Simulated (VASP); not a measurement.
Write the native input for VASP 6.6.1 that does the following.

```yaml
Task: single point
Functional: PBEsol
Potentials_or_basis: VASP PAW PBE potentials, release 64 (Zr_sv, O)
Cutoff: 600 eV
k_mesh: 6 × 6 × 4
Occupations: fermi-dirac, width 0.01 eV
Spin: no spin polarisation
Dipole_correction: no
Further_INCAR_settings: ALGO = Normal; EDIFF = 1e-06; NBANDS = 33
```

The structure of ZrO2 lies in POSCAR:

```
ZrO2
1.0
    3.4882170000      0.0000000000      0.0000000000
    0.0000000000      3.4882170000      0.0000000000
    0.0000000000      0.0000000000      5.1770000000
Zr O
2 4
Direct
    0.0000000000      0.0000000000      0.0000000000
    0.5000000000      0.5000000000      0.5000000000
    0.0000000000      0.5000000000      0.2030000000
    0.0000000000      0.5000000000      0.7030000000
    0.5000000000      0.0000000000      0.2970000000
    0.5000000000      0.0000000000      0.7970000000
```

This cell differs from its parent crystal: equal xx and yy strain of -3 %.

One way to write it, as run:

INCAR

```
SYSTEM = ZrO2
  PREC = Accurate
  ENCUT = 600
  EDIFF = 1E-6
  ISMEAR = -1
  SIGMA = 0.01
  LREAL = .False.
  LASPH = .True.
  NELM = 120
  ALGO = Normal
  ISIF = 2
  LWAVE = .False.
  LCHARG = .False.
  GGA = PS
  NBANDS = 33
  GGA_COMPAT = .False.
```

KPOINTS

```
regular mesh
0
Gamma
  6 6 4
  0 0 0
```

Potentials or basis: VASP PAW PBE potentials, release 64 (Zr_sv, O).

Command:

```console
$ cat potpaw_PBE.64/Zr_sv/POTCAR potpaw_PBE.64/O/POTCAR > POTCAR
$ mpirun -np 1 vasp_std > vasp.out
```

It gave:

The pressure is 15.6 GPa and the largest force is 0.197 eV/Å. The band gap on the k mesh is 4.21 eV (least direct gap 4.34 eV).

Caveat: the cell differs from its parent crystal (equal xx and yy strain of -3 %); the stress differs along the axes, from 8 to 20 GPa; the PAW data sets were made with another functional, which shifts forces and pressure a little.

Run time: 97 s on 1 thread of Intel Xeon 8259CL, on a shared host, peak memory 0.21 GiB.
